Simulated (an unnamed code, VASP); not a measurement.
## AgCl in VASP and in the unnamed code

File INCAR:

```
ALGO = Normal ; EDIFF = 1E-8
ENCUT = 520 ; GGA = PE
ISIF = 2 ; ISMEAR = -1
LASPH = True ; LCHARG = False
LEFG = True ; LREAL = False
LWAVE = False ; NBANDS = 26
NELM = 80 ; PREC = Accurate
SIGMA = 0.03
```

File KPOINTS:

```
k-points
0
Gamma
  9 9 8
```

POSCAR

```
AgCl
1.0
    1.8327171557     -5.4431635047      0.0000000000
    1.8327171557      5.4431635047      0.0000000000
    0.0000000000      0.0000000000      3.8439324781
Ag Cl
2 2
Direct
    0.3965554000      0.6034446000      0.7500000000
    0.6034446000      0.3965554000      0.2500000000
    0.8654487300      0.1345512700      0.2500000000
    0.1345512700      0.8654487300      0.7500000000
```

Input for the unnamed code:

```yaml
crystal:
  lattice:
    - [1.8327171557, -5.4431635047, 0.0]
    - [1.8327171557, 5.4431635047, 0.0]
    - [0.0, 0.0, 3.8439324781]
  atoms:
    - { symbol: Ag, position: [0.3965554, 0.6034446, 0.75] }
    - { symbol: Ag, position: [0.6034446, 0.3965554, 0.25] }
    - { symbol: Cl, position: [0.86544873, 0.13455127, 0.25] }
    - { symbol: Cl, position: [0.13455127, 0.86544873, 0.75] }
kpoints:
  mp_grid: { grid: [9, 9, 8] }
scf:
  occupations: { method: fermi_dirac, width: 0.03 }
hamiltonian:
  xc: pbe
  pseudopotentials: { kind: all_electron, datasets: crystal }
output:
  forces: true
  stress: true
  eigenvalues: true
  efg: { contact_densities: true }
```

Change from the starting cell: volume scaled by 0.94, crystal datasets.

Alike in both runs: task electric field gradients; functional PBE; k mesh 9 × 9 × 8; occupations fermi-dirac, width 0.03 eV; no spin polarisation.

```csv
,VASP,unnamed code
version,VASP 6.6.1,unnamed code
potentials or method,"VASP PAW PBE potentials, release 64 (Ag, Cl), cutoff 520 eV","all-electron PAW with datasets made for the crystal, scalar-relativistic"
```

|  | VASP | unnamed code | unnamed code less VASP |
| --- | --- | --- | --- |
| pressure (GPa) | 5.5 | 5.7 | +0.17 |
| traceless stress, the component that is largest in VASP (GPa) | -0.77 | -0.83 | -0.054 |
| rms of the force components (eV/Å) | 0.025 | 0.026 | +0.0019 |
| size of Vzz on the site where it differs most (V/Å²) | 56.3 | 53.2 | -3.15 |

Atom by atom the forces differ by 0.002 eV/Å (rms over components). The unnamed code ran all-electron here, and VASP with PAW potentials.

Run times:

- unnamed code: 39 s of wall time on 1 thread of an Intel Xeon Platinum 8488C (Sapphire Rapids), started by `dft run input.yaml --threads 1 --pin off --max-ram 6144MiB --backend cpu --events-out ev --progress --plain --runs-dir out`.

Each run was timed once on a shared host, so it is rough. A time includes anything else that the run computed. The unnamed code was a development build.
